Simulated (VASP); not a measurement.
# Ca2B3: single point with PBE

Ca2B3:

```
CELL_PARAMETERS angstrom
3.26159 0.00000 0.00000
-1.63080 2.82462 0.00000
0.00000 0.00000 8.65130
ATOMIC_POSITIONS crystal
Ca 0.33333 0.66667 0.21428
Ca 0.66667 0.33333 0.78572
B 0.00000 0.00000 0.00000
B 0.33333 0.66667 0.50992
B 0.66667 0.33333 0.49008
```

```
Program                : VASP 6.6.1
Task                   : single point
Functional             : PBE
Potentials or basis    : VASP PAW PBE potentials, release 64 (Ca_sv, B)
Cutoff                 : 500 eV
k mesh                 : 12 × 12 × 4
Occupations            : gaussian, width 0.1 eV
Spin                   : no spin polarisation
Dipole correction      : no
Further INCAR settings : ALGO = Normal; EDIFF = 1e-06; NBANDS = 22
```

* Pressure: 0.2 GPa
* Largest force: 0.006 eV/Å
* Band gap on the k mesh: zero (an odd number of electrons rules out a gap without spin polarisation)

Forces in eV/Å, atoms in the order of the input:
```
Ca   0.000  0.000  0.000
Ca   0.000  0.000  0.000
B    0.000  0.000  0.000
B    0.000  0.000  0.006
B    0.000  0.000 -0.006
```

Stress tensor (GPa, compression positive):
```
0.10 0.00 0.00
0.00 0.10 0.00
0.00 0.00 0.27
```

Levels at points of the mesh, in eV from the Fermi level:
```
           k point  band 11  band 12  band 13  band 14  band 15  band 16  band 17  band 18  band 19  band 20
(0.00, 0.00, 0.00)    -3.88    -1.25     0.24     1.11     1.11     2.54     2.54     3.21     3.94     3.94
(0.50, 0.00, 0.00)    -4.71    -2.15    -0.86    -0.63    -0.57     0.93     1.10     1.91     2.63     4.81
(0.00, 0.00, 0.50)    -3.12    -2.32     0.89     1.08     1.08     2.65     2.65     3.03     3.82     3.82
(0.50, 0.00, 0.50)    -4.66    -2.22    -1.02    -0.85     0.20     0.79     0.94     1.82     2.45     5.06
```

Run time: 2.3 min on 1 thread of Intel Xeon 8481C (shared host), peak memory 0.25 GiB.

Caveat: an odd number of electrons without spin polarisation forces a metal; a magnetic or distorted state may lie lower.
